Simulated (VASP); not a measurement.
Ni2N: single point with PBE

Ni2N:

```
Ni N
1.0
     3.08495    0.00000    0.00000
    -1.54247    2.67164    0.00000
     0.00000    0.00000    3.18882
Ni N
2 1
Cartesian
  0.0000 1.7811 1.5944
  1.5425 0.8905 1.5944
  0.0000 0.0000 0.0000
```

The cell was generated, and may not be a known phase.

```
Program             : VASP 6.6.1
Task                : single point
Functional          : PBE
Potentials or basis : VASP PAW PBE potentials, release 64 (Ni_sv_GW, N)
Cutoff              : 700 eV
k mesh              : 6 × 6 × 6
Occupations         : gaussian, width 0.1 eV
Spin                : collinear spin, antiferromagnetic start
Starting moments    : [-2.0, 2.0, 0.0] μB
```

The pressure is 112.5 GPa. The net moment is 0.00 μB per cell and the valence electrons inside the program's atomic spheres are Ni 16.89; N 3.44.

Stress tensor (GPa, compression positive):
```
179.81   0.00   0.00
  0.00 179.81   0.00
  0.00   0.00 -22.18
```

Levels at points of the mesh, in eV from the Fermi level:
Spin up:
| k point | band 16 | band 17 | band 18 | band 19 | band 20 | band 21 | band 22 | band 23 | band 24 | band 25 |
| --- | --- | --- | --- | --- | --- | --- | --- | --- | --- | --- |
| (0.00, 0.00, 0.00) | -3.70 | -2.98 | -0.80 | -0.80 | -0.64 | -0.13 | 0.26 | 0.26 | 10.87 | 11.96 |
| (0.50, 0.00, 0.00) | -2.09 | -2.04 | -1.79 | -0.19 | -0.11 | 0.47 | 0.71 | 2.59 | 7.10 | 11.00 |
| (0.00, 0.00, 0.50) | -3.66 | -3.46 | -2.41 | -2.41 | -0.15 | 1.19 | 1.19 | 5.13 | 5.54 | 15.94 |
| (0.50, 0.00, 0.50) | -3.06 | -0.94 | -0.78 | -0.43 | -0.18 | -0.17 | 0.36 | 2.88 | 7.71 | 8.23 |
Spin down:
```
           k point  band 16  band 17  band 18  band 19  band 20  band 21  band 22  band 23  band 24  band 25
(0.00, 0.00, 0.00)    -3.70    -2.98    -0.80    -0.80    -0.64    -0.13     0.26     0.26    10.87    11.96
(0.50, 0.00, 0.00)    -2.09    -2.04    -1.79    -0.19    -0.11     0.47     0.71     2.59     7.10    11.00
(0.00, 0.00, 0.50)    -3.66    -3.46    -2.41    -2.41    -0.15     1.19     1.19     5.13     5.54    15.94
(0.50, 0.00, 0.50)    -3.06    -0.94    -0.78    -0.43    -0.18    -0.17     0.36     2.88     7.71     8.23
```

It took 78 s on 1 thread of AMD EPYC 7R13 Processor (Zen 3) (shared host), peak memory 0.19 GiB.

Caveat: the k points lie up to 0.39 Å⁻¹ apart; the moments typed at the start vanished in this run. With open d or f shells a metallic result of PBE can be an artefact of self-interaction; +U or a hybrid may open a gap.
